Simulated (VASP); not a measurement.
A run of VASP 6.6.1 is set up as follows.

Contents of INCAR:

```
PREC = Accurate ; ENCUT = 500
EDIFF = 1E-6 ; ISMEAR = -1
SIGMA = 0.02 ; LREAL = F
LASPH = T ; NELM = 120
ALGO = Normal ; ISIF = 2
LWAVE = F ; LCHARG = F
GGA = PE ; NBANDS = 16
GGA_COMPAT = F
```

Contents of KPOINTS:

```
regular mesh
0
Gamma
  10 10 10
```

POSCAR

```
InAs
1.0
    0.0000000000      2.8773040000      2.8773040000
    2.8773040000      0.0000000000      2.8773040000
    2.8773040000      2.8773040000      0.0000000000
In As
1 1
Direct
    0.5000000000      0.5000000000      0.5000000000
   -0.0017377378     -0.0017377378      0.0017377378
```

Potentials or basis: VASP PAW PBE potentials, release 64 (In_d, As).

The run is started by

```bash
$ cat potpaw_PBE.64/In_d/POTCAR potpaw_PBE.64/As/POTCAR > POTCAR
$ mpirun -np 1 vasp_std > vasp.out
```

(1) Estimate the pressure.

(2) Predict the largest force.

(3) Estimate the band gap on the k mesh.

Results:

(1) -0.2 GPa.

(2) 0.020 eV/Å.

(3) zero (bands 9 and 10 overlap by 2.56 eV).

Caveat: spin-orbit coupling is left out, which moves the levels of the heavy elements.

Cost: the PBE single point behind this (2 atoms in its input) took 50 s of wall time on one MPI rank of AMD EPYC 7R13 (Zen 3). The host was shared with other jobs.
